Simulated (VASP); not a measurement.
Write the native input for VASP 6.6.1 that does the following.

```yaml
Task: single point
Functional: PBE
Potentials_or_basis: VASP PAW PBE potentials, release 64 (H, C, F)
Cutoff: 520 eV
k_mesh: 2 × 2 × 1
Occupations: gaussian, width 0.02 eV
Spin: no spin polarisation
Dipole_correction: no
Further_INCAR_settings: LREAL = Auto; ALGO = Normal; EDIFF = 1e-06; NBANDS = 71; NELMDL = -8
```

The structure of H11C20F lies in POSCAR:

```
H11C20F
1.0
    5.0487420000      0.0000000000      0.0000000000
    0.0000000000      5.0487420000      0.0000000000
    0.0000000000      0.0000000000     17.1355610000
H C F
11 20 1
Direct
    0.4277868800      0.0000000000      0.0583581700
    0.0722131600      0.0000000000      0.0583581700
    0.9277869200      0.0000000000      0.0583581700
    0.5722132000      0.0000000000      0.0583581700
    0.4277868800      0.5000000400      0.0583581700
    0.0722131600      0.5000000400      0.0583581700
    0.9277869200      0.5000000400      0.0583581700
    0.5722132000      0.5000000400      0.0583581700
    0.7499700028      0.0059788841      0.3594005902
    0.2499952241      0.4900370400      0.3595851361
    0.7499987163      0.4967647097      0.3592074828
    0.2500000200      0.0000000000      0.0953981000
    0.7500000600      0.0000000000      0.0953981000
    0.2500000200      0.5000000400      0.0953981000
    0.7500000600      0.5000000400      0.0953981000
    0.2500000200      0.2500000200      0.1474827700
    0.7500000600      0.2500000200      0.1474827700
    0.2500000200      0.7500000600      0.1474827700
    0.7500000600      0.7500000600      0.1474827700
    0.0002009714      0.2505081856      0.1958148810
    0.4997968439      0.2505082044      0.1958161925
   -0.0001230078      0.7498905160      0.2036060887
    0.5001188512      0.7498941000      0.2036043852
   -0.0008542218      0.0161993604      0.2525332794
    0.5008595289      0.0161973643      0.2525351566
   -0.0000769760      0.4839557521      0.2526232151
    0.5000830544      0.4839608234      0.2526249323
    0.2499997023      0.0908611463      0.2987159385
    0.7500040428      0.0894938525      0.3004630316
    0.2500014480      0.4126524246      0.2997686522
    0.7500044901      0.4125442986      0.3001156916
    1.2499889883      0.9850362572      0.3747574627
```

The input as run:

INCAR

```
PREC = Accurate
ENCUT = 520
EDIFF = 1E-6
ISMEAR = 0
SIGMA = 0.02
LREAL = Auto
LASPH = True
NELM = 120
ALGO = Normal
ISIF = 2
LWAVE = False
LCHARG = False
GGA = PE
NBANDS = 71
GGA_COMPAT = False
NELMDL = -8
```

KPOINTS

```
Automatic mesh
0
Gamma
  2 2 1
```

Potentials or basis: VASP PAW PBE potentials, release 64 (H, C, F).

Command:

```console
$ cat potpaw_PBE.64/H/POTCAR potpaw_PBE.64/C/POTCAR potpaw_PBE.64/F/POTCAR > POTCAR
$ mpirun -np 1 vasp_std > vasp.out
```

It gave:

```json
{"Largest force": "8.961 eV/Å", "Band gap on the k mesh": "2.08 eV (least direct gap 2.11 eV)"}
```

Caveat: the k points lie up to 0.62 Å⁻¹ apart; there is no dipole correction, which matters where the two faces differ.

Wall time 5.2 min on 1 thread of Intel Xeon 8481C (shared host), peak memory 0.5 GiB.
